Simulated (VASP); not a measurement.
# SrTiO3 (I4/mcm) in VASP: relaxation of the atoms with PBE

Aim: the relaxation of the atoms of SrTiO3 with PBE.

Program: VASP 6.6.1. These are calculated values, not measurements. Logs are shortened: lines on timing, memory, paths and dates and some standing lists are left out, and cuts for length are marked.

## Step 1: The cell of the first run

The structure is tetragonal, space group I4/mcm (No. 140). Conventional cell: a = 5.511 Å, b = 5.511 Å, c = 7.796 Å, α = 90.00°, β = 90.00°, γ = 90.00°. Within 3.6 Å of Sr (site symmetry -42m) lie 12 O at 2.73 to 2.78 Å and 8 Ti at 3.38 Å. Ti (site symmetry 4/m) has 6 O at 1.95 Å within 2.6 Å. Within 2.6 Å of O (site symmetry 422) lie 2 Ti at 1.95 Å. Within 2.6 Å of O (site symmetry m2m) lie 2 Ti at 1.95 Å.

## Step 2: Relaxation of the atoms, PBE

Input file INCAR:

```
PREC = Accurate ; ENCUT = 520
EDIFF = 1E-6 ; ISMEAR = -1
SIGMA = 0.02 ; LREAL = F
LASPH = T ; NELM = 60
ALGO = Normal ; ISIF = 2
LWAVE = F ; LCHARG = F
GGA = PE ; IBRION = 2
NSW = 80 ; EDIFFG = -0.02
KPAR = 4
```

Input file KPOINTS:

```
regular mesh
0
Gamma
  8 8 8
```

Input file POSCAR:

```
SrTiO3
1.0
   -2.7555000000      2.7555000000      3.8980000000
    2.7555000000     -2.7555000000      3.8980000000
    2.7555000000      2.7555000000     -3.8980000000
Sr Ti O
2 2 6
Direct
    0.7500000000      0.2500000000      0.5000000000
    0.2500000000      0.7500000000      0.5000000000
    0.0000000000      0.0000000000      0.0000000000
    0.5000000000      0.5000000000      0.0000000000
    0.2500000000      0.2500000000      0.0000000000
    0.7500000000      0.7500000000      0.0000000000
    0.7451000000      0.2451000000      0.9902000000
    0.2451000000      0.2549000000      0.5000000000
    0.2549000000      0.7549000000      0.0098000000
    0.7549000000      0.7451000000      0.5000000000
```

Potentials or basis: VASP PAW PBE potentials, release 64 (Sr_sv, Ti_sv, O).

Run with:

```
$ cat potpaw_PBE.64/Sr_sv/POTCAR potpaw_PBE.64/Ti_sv/POTCAR potpaw_PBE.64/O/POTCAR > POTCAR
$ mpirun -np 4 vasp_std > vasp.out
```

OUTCAR:

```text
PREC = Accurate
   ENCUT = 520
   EDIFF = 1E-6
   ISMEAR = -1
   LREAL = F
   LASPH = T
   NELM = 60
   ISIF = 2
   GGA = PE
   IBRION = 2
   NSW = 80
   EDIFFG = -0.02

 ion  position               nearest neighbor table
   1  0.750  0.250  0.500-   8 2.73   9 2.73  10 2.73   7 2.73   5 2.76   6 2.76   6 2.76   5 2.76
                             7 2.78   9 2.78   8 2.78  10 2.78   4 3.38   3 3.38   4 3.38   4 3.38
   2  0.250  0.750  0.500-   7 2.73   8 2.73  10 2.73   9 2.73   5 2.76   6 2.76   5 2.76   6 2.76
                             9 2.78   8 2.78  10 2.78   7 2.78   4 3.38   3 3.38   4 3.38   3 3.38
   3  0.000  0.000  0.000-   7 1.95   8 1.95   9 1.95  10 1.95   5 1.95   6 1.95   1 3.38   2 3.38
                             1 3.38   1 3.38   2 3.38   2 3.38   1 3.38   2 3.38
   4  0.500  0.500  0.000-   7 1.95   9 1.95  10 1.95   8 1.95   5 1.95   6 1.95   1 3.38   2 3.38
                             2 3.38   1 3.38   2 3.38   1 3.38   2 3.38   1 3.38
   5  0.250  0.250  0.000-   3 1.95   4 1.95   1 2.76   2 2.76   2 2.76   1 2.76
   6  0.750  0.750  0.000-   3 1.95   4 1.95   1 2.76   2 2.76   1 2.76   2 2.76
   7  0.745  0.245  0.990-   3 1.95   4 1.95   2 2.73   1 2.73   1 2.78   2 2.78
   8  0.245  0.255  0.500-   4 1.95   3 1.95   1 2.73   2 2.73   1 2.78   2 2.78
   9  0.255  0.755  0.010-   3 1.95   4 1.95   1 2.73   2 2.73   2 2.78   1 2.78
  10  0.755  0.745  0.500-   3 1.95   4 1.95   1 2.73   2 2.73   1 2.78   2 2.78

  LATTYP: Found a body centered tetragonal cell.
 ALAT       =     5.5110000000
 C/A-ratio  =     1.4146252949

  Lattice vectors:

 A1 = (  -2.7555000000,   2.7555000000,   3.8980000000)
 A2 = (   2.7555000000,  -2.7555000000,   3.8980000000)
 A3 = (   2.7555000000,   2.7555000000,  -3.8980000000)

Analysis of symmetry for initial positions (statically):
=====================================================================
 Subroutine PRICEL returns:
 Original cell was already a primitive cell.

 Routine SETGRP: Setting up the symmetry group for a
 body centered tetragonal supercell.

 Subroutine GETGRP returns: Found 16 space group operations
 (whereof  8 operations were pure point group operations)
 out of a pool of 16 trial point group operations.

The static configuration has the point symmetry C_4h.
 The point group associated with its full space group is D_4h.

Analysis of symmetry for dynamics (positions and initial velocities):
=====================================================================
 Subroutine PRICEL returns:
 Original cell was already a primitive cell.

 Routine SETGRP: Setting up the symmetry group for a
 body centered tetragonal supercell.

 Subroutine GETGRP returns: Found 16 space group operations
 (whereof  8 operations were pure point group operations)
 out of a pool of 16 trial point group operations.

The dynamic configuration has the point symmetry C_4h.
 The point group associated with its full space group is D_4h.

 Subroutine INISYM returns: Found 16 space group operations
 (whereof  8 operations are pure point group operations),
 and found     1 'primitive' translations

----------------------------------------------------------------------------------------

                                     Primitive cell

  volume of cell :     118.3866

  direct lattice vectors                    reciprocal lattice vectors
    -2.755500000  2.755500000  3.898000000     0.000000000  0.181455271  0.128270908
     2.755500000 -2.755500000  3.898000000     0.181455271  0.000000000  0.128270908
     2.755500000  2.755500000 -3.898000000     0.181455271  0.181455271  0.000000000

  length of vectors
     5.511802291  5.511802291  5.511802291     0.222214854  0.222214854  0.256616506

  position of ions in fractional coordinates (direct lattice)
     0.750000000  0.250000000  0.500000000
     0.250000000  0.750000000  0.500000000
     0.000000000  0.000000000  0.000000000
     0.500000000  0.500000000  0.000000000
     0.250000000  0.250000000  0.000000000
     0.750000000  0.750000000  0.000000000
     0.745100000  0.245100000  0.990200000
     0.245100000  0.254900000  0.500000000
     0.254900000  0.754900000  0.009800000
     0.754900000  0.745100000  0.500000000

  ion indices of the primitive-cell ions
   primitive index   ion index
                 1           1
                 2           2
                 3           3
                 4           4
                 5           5
                 6           6
                 7           7
                 8           8
                 9           9
                10          10

----------------------------------------------------------------------------------------

 KPOINTS: regular mesh

Automatic generation of k-mesh.
 Grid dimensions read from file:
 generate k-points for:    8    8    8

 Generating k-lattice:

  Cartesian coordinates                     Fractional coordinates (reciprocal lattice)
     0.000000000  0.022681909  0.016033864     0.125000000  0.000000000 -0.000000000
     0.022681909  0.000000000  0.016033864     0.000000000  0.125000000 -0.000000000
     0.022681909  0.022681909  0.000000000     0.000000000  0.000000000  0.125000000

  Length of vectors
     0.027776857  0.027776857  0.032077063

  Shift w.r.t. Gamma in fractional coordinates (k-lattice)
     0.000000000  0.000000000  0.000000000

 Subroutine IBZKPT returns following result:
 ===========================================

 Found     59 irreducible k-points:

 Following reciprocal coordinates:
            Coordinates               Weight
  0.000000  0.000000  0.000000      1.000000
  0.125000 -0.000000  0.000000      8.000000
  0.250000 -0.000000  0.000000      8.000000
  0.375000 -0.000000  0.000000      8.000000
  0.500000 -0.000000  0.000000      4.000000
  0.125000  0.125000  0.000000      8.000000
[... 16 lines left out ...]
  0.250000  0.125000  0.125000     16.000000
  0.375000  0.125000  0.125000      8.000000
 [... further k-points ...]
   k-points           NKPTS =     59   k-points in BZ     NKDIM =     59   number of bands    NBANDS=     48
   number of dos      NEDOS =    301   number of ions     NIONS =     10
   total plane-waves  NPLWV =  74088
   dimension x,y,z NGX =    42 NGY =   42 NGZ =   42
   dimension x,y,z NGXF=    84 NGYF=   84 NGZF=   84
   ions per type =               2   2   6
   NGX,Y,Z   is equivalent  to a cutoff of  12.67, 12.67, 12.67 a.u.
   NGXF,Y,Z  is equivalent  to a cutoff of  25.34, 25.34, 25.34 a.u.
 SYSTEM =  unknown system
   PREC   = accura    normal or accurate (medium, high low for compatibility)
   ISTART =      0    job   : 0-new  1-cont  2-samecut
   ICHARG =      2    charge: 1-file 2-atom 10-const
   ISPIN  =      1    spin polarized calculation?
   LNONCOLLINEAR =      F non collinear calculations
   LSORBIT =      F    spin-orbit coupling
   LASPH  =      T    aspherical Exc in radial PAW
   ENCUT  =  520.0 eV  38.22 Ry    6.18 a.u.  10.25 10.25 10.25*2*pi/ulx,y,z
   NELM   =     60;   NELMIN=  2; NELMDL= -5     # of ELM steps
   EDIFF  = 0.1E-05   stopping-criterion for ELM
   LREAL  =      F    real-space projection
   EDIFFG = -.2E-01   stopping-criterion for IOM
   NSW    =     80    number of steps for IOM
   IBRION =      2    ionic relax: 0-MD 1-quasi-New 2-CG
   NFREE  =      1    steps in history (QN), initial steepest desc. (CG)
   ISIF   =      2    stress and relaxation
   ISYM   =      2    0-nonsym 1-usesym 2-fastsym
   POTIM  = 0.5000    time-step for ionic-motion
   TEBEG  =    0.0;   TEEND  =   0.0 temperature during run
   PSTRESS=    0.0 pullay stress
   NELECT =      80.0000    total number of electrons
   NUPDOWN=      -1.0000    fix difference up-down
   EMIN   =  10.00;   EMAX   =-10.00  energy-range for DOS
   EFERMI =   0.00;   METHOD = LEGACY
   ISMEAR =    -1;   SIGMA  =   0.02  broadening in eV -4-tet -1-fermi 0-gaus
   EFERMI_NEDOS =   21; number of points for ismear=-14 and -15
   IALGO  =     38    algorithm
   IMIX   =      4    mixing-type and parameters
     AMIX     =   0.40;   BMIX     =  1.00
     AMIX_MAG =   1.60;   BMIX_MAG =  1.00
  volume/ion in A,a.u.               =      11.84        79.89
  Fermi-wavevector in a.u.,A,eV,Ry     =   1.436605  2.714789 28.080152  2.063833
  Thomas-Fermi vector in A             =   2.555774
   LORBIT       =      0    0 simple, 1 ext, 2 COOP (PROOUT), +10 PAW based schemes
   GGA     = PE    functional components
   LHFCALC =     F    Hartree Fock is set to
   AEXX    =    0.0000 exact exchange contribution
   IVDW    =     0    specifies the selected vdW correction
   LEPSILON=     F    determine dielectric tensor
   LRPA    =     F    only Hartree local field effects (RPA)
 conjugate gradient relaxation of ions
 non-spin polarized calculation
  energy-cutoff  :      520.00
  volume of cell :      118.39
 maximum number of plane-waves:      3250
 NGX is ok and might be reduce to    42

 number of electron      80.0000002 magnetization

 Free energy of the ion-electron system (eV)
  ---------------------------------------------------
  ext. energy  EPLUGINS =         0.00000000
  ---------------------------------------------------
  free energy    TOTEN  =       -80.12915584 eV

  energy without entropy =      -80.12915584  energy(sigma->0) =      -80.12915584

 E-fermi :   4.6806     XC(G=0): -11.3024

 val. band max:        4.2093333121   @ k =   0.0000   0.0000   0.0000
 cond. band min:       6.0810235344   @ k =   0.0000   0.0000   0.0000
 fundamental gap:      1.8716902223
 Fermi energy:         4.6805730365

 k-point     1 :       0.0000    0.0000    0.0000
  band No.  band energies     occupation
      1     -52.2283      2.00000
      2     -52.2236      2.00000
      3     -28.5535      2.00000
      4     -28.5456      2.00000
      5     -28.5456      2.00000
      6     -28.5455      2.00000
[... 40 lines left out ...]
     47       8.7089      0.00000
     48       8.7342      0.00000

 k-point     2 :       0.1250   -0.0000    0.0000
  band No.  band energies     occupation
      1     -52.2282      2.00000
      2     -52.2238      2.00000
      3     -28.5675      2.00000
      4     -28.5443      2.00000
      5     -28.5431      2.00000
      6     -28.5431      2.00000
[... 40 lines left out ...]
     47       8.7610      0.00000
     48       8.7838      0.00000

 k-point     3 :       0.2500   -0.0000    0.0000
  band No.  band energies     occupation
      1     -52.2276      2.00000
      2     -52.2243      2.00000
      3     -28.5874      2.00000
      4     -28.5508      2.00000
      5     -28.5359      2.00000
      6     -28.5359      2.00000
[... 40 lines left out ...]
     47       9.2874      0.00000
     48       9.2901      0.00000

 k-point     4 :       0.3750   -0.0000    0.0000
  band No.  band energies     occupation
      1     -52.2269      2.00000
      2     -52.2251      2.00000
      3     -28.5954      2.00000
      4     -28.5697      2.00000
      5     -28.5251      2.00000
      6     -28.5251      2.00000
[... 958 lines left out ...]
     47       8.8824      0.00000
     48      10.0897      0.00000

 k-point    23 :       0.2500    0.1250    0.1250
  band No.  band energies     occupation
      1     -52.2267      2.00000
      2     -52.2252      2.00000
      3     -28.6139      2.00000
      4     -28.5858      2.00000
      5     -28.5273      2.00000
      6     -28.5046      2.00000
[... 40 lines left out ...]
     47       9.2447      0.00000
     48      10.4498      0.00000

 k-point    24 :       0.3750    0.1250    0.1250
  band No.  band energies     occupation
      1     -52.2260      2.00000
      2     -52.2260      2.00000
      3     -28.6052      2.00000
      4     -28.6052      2.00000
      5     -28.5166      2.00000
      6     -28.5166      2.00000
[... 40 lines left out ...]
     47       9.8043      0.00000
     48       9.8043      0.00000

 [... further k-points ...]

------------------------ aborting loop because EDIFF is reached ----------------------------------------

  FORCE on cell =-STRESS in cart. coord.  units (eV):
  Direction    XX          YY          ZZ          XY          YZ          ZX
  --------------------------------------------------------------------------------------
  -------------------------------------------------------------------------------------
  Total        4.5008174      4.5008174      4.4927286      0.0000000      0.0000000      0.0000000
  in kB       60.9115030     60.9115030     60.8020337      0.0000000      0.0000000      0.0000000
  external PRESSURE =      60.8750132 kB  Pullay stress =       0.0000000 kB

 VOLUME and BASIS-vectors are now :
 -----------------------------------------------------------------------------
  energy-cutoff  :      520.00
  volume of cell :      118.39
      direct lattice vectors                 reciprocal lattice vectors
    -2.755500000  2.755500000  3.898000000     0.000000000  0.181455271  0.128270908
     2.755500000 -2.755500000  3.898000000     0.181455271  0.000000000  0.128270908
     2.755500000  2.755500000 -3.898000000     0.181455271  0.181455271  0.000000000

 POSITION                                       TOTAL-FORCE (eV/Angst)
 -----------------------------------------------------------------------------------
     -0.00000      2.75550      1.94900        -0.000000     -0.000000      0.000000
      2.75550     -0.00000      1.94900        -0.000000      0.000000      0.000000
      0.00000      0.00000      0.00000        -0.000000      0.000000      0.000000
      0.00000      0.00000      3.89800        -0.000000     -0.000000      0.000000
      0.00000      0.00000      1.94900        -0.000000     -0.000000      0.000000
      0.00000      0.00000      5.84700        -0.000000     -0.000000      0.000000
      1.35075      4.10625      0.00000        -0.010721     -0.010721      0.000000
      1.40475      1.35075      0.00000         0.010721     -0.010721      0.000000
      1.40475     -1.35075      3.89800         0.010721      0.010721     -0.000000
      1.35075      1.40475      3.89800        -0.010721      0.010721      0.000000
 -----------------------------------------------------------------------------------
    total drift:                               -0.000000      0.000000      0.000000

  FREE ENERGIE OF THE ION-ELECTRON SYSTEM (eV)
  ---------------------------------------------------
  free  energy   TOTEN  =       -80.1291558403 eV

  energy  without entropy=      -80.1291558403  energy(sigma->0) =      -80.12915584

 reached required accuracy - stopping structural energy minimisation
```

Wall time 2.9 min (4 MPI ranks of AMD EPYC 7R43 (Zen 3), shared host); peak memory 0.42 GiB.

What came out:

```yaml
Free_energy: -80.1292 eV
Pressure_after_relaxing: 6.1 GPa
Largest_force_after_relaxing: 0.015 eV/Å
Band_gap_on_the_k_mesh: 1.87 eV
```

Forces on the atoms (eV/Å):
```
Sr   0.000  0.000  0.000
Sr   0.000  0.000  0.000
Ti   0.000  0.000  0.000
Ti   0.000  0.000  0.000
O    0.000  0.000  0.000
O    0.000  0.000  0.000
O   -0.011 -0.011  0.000
O    0.011 -0.011  0.000
O    0.011  0.011  0.000
O   -0.011  0.011  0.000
```

Final structure:
```cif
data_structure
_symmetry_space_group_name_H-M 'P 1'
_symmetry_Int_Tables_number 1
_cell_length_a 5.5118
_cell_length_b 5.5118
_cell_length_c 5.5118
_cell_angle_alpha 120.010
_cell_angle_beta 120.010
_cell_angle_gamma 89.983
_cell_volume 118.39
loop_
_atom_site_label
_atom_site_type_symbol
_atom_site_fract_x
_atom_site_fract_y
_atom_site_fract_z
_atom_site_occupancy
Sr1 Sr 0.75000 0.25000 0.50000 1
Sr2 Sr 0.25000 0.75000 0.50000 1
Ti1 Ti 0.00000 0.00000 0.00000 1
Ti2 Ti 0.50000 0.50000 0.00000 1
O1 O 0.25000 0.25000 0.00000 1
O2 O 0.75000 0.75000 0.00000 1
O3 O 0.74510 0.24510 0.99020 1
O4 O 0.24510 0.25490 0.50000 1
O5 O 0.25490 0.75490 0.00980 1
O6 O 0.75490 0.74510 0.50000 1
```

Levels at points of the mesh, in eV from the valence-band top:
| k point | band 37 | band 38 | band 39 | band 40 | band 41 | band 42 | band 43 | band 44 |
| --- | --- | --- | --- | --- | --- | --- | --- | --- |
| (0.00, 0.00, 0.00) | -0.35 | -0.01 | 0.00 | 0.00 | 1.87 | 1.87 | 1.87 | 4.33 |
| (0.50, 0.00, 0.00) | -0.91 | -0.91 | -0.62 | -0.62 | 3.38 | 3.38 | 3.43 | 3.43 |
| (0.50, 0.50, 0.00) | -1.56 | -0.73 | -0.73 | -0.09 | 2.04 | 3.81 | 3.81 | 3.82 |
| (0.50, 0.50, 0.50) | -1.57 | -0.73 | -0.73 | -0.09 | 2.04 | 3.79 | 3.79 | 3.84 |

Caveat: the relaxation stopped at its first step, so nothing moved.
